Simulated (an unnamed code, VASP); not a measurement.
## One calculation of BeH2, two programs

```
Be H
1.0
     1.67405    0.96652    3.04919
    -1.67405    0.96652    3.04919
     0.00000   -1.93303    3.04919
Be H
1 2
Direct
  0.00000 0.00000 0.00000
  0.85092 0.85092 0.85092
  0.14908 0.14908 0.14908
```

Alike in both runs: task single point; functional PBE; k mesh 6 × 6 × 6; occupations gaussian, width 0.1 eV; no spin polarisation.

```csv
,VASP,unnamed code
version,VASP 6.6.1,unnamed code
potentials or method,"VASP PAW PBE potentials, release 64 (Be, H), cutoff 520 eV","scalar-relativistic, plane waves, PAW"
valence electrons in the cell,4,4
```

|  | VASP | unnamed code | unnamed code less VASP |
| --- | --- | --- | --- |
| gap on the k mesh at the Fermi level (eV) | none | none | - |
| pressure (GPa) | 3.9 | 4.0 | +0.10 |
| traceless stress, the component that is largest in VASP (GPa) | -6.46 | -6.28 | +0.182 |
| rms of the force components (eV/Å) | 0.309 | 0.299 | -0.0095 |

Atom by atom the forces differ by 0.009 eV/Å (rms over components). A gap of «none» marks a metal or a gap that the smearing closes.

The k mesh is coarse, so the values compare programs but aren't converged.

Cost of the runs:

|  | VASP | unnamed code |
| --- | --- | --- |
| wall time | not given | 1.6 s |
| run on | 1 core | 1 thread |
| processor | Intel Xeon Platinum 8559C (Emerald Rapids) | Intel Xeon at 2.5 GHz (Skylake/Cascade Lake) |
| launch command | `mpirun -np 1 vasp_std > vasp.out` | `dft run input.yaml --threads 1 --pin off --max-ram 2560MiB --backend cpu --events-out ev --progress --plain --runs-dir out` |

Each time is that of a single run on a host shared with other jobs, which can slow it. A time includes anything else that the run computed. The unnamed code was a development build. These times show the scale of the cost.
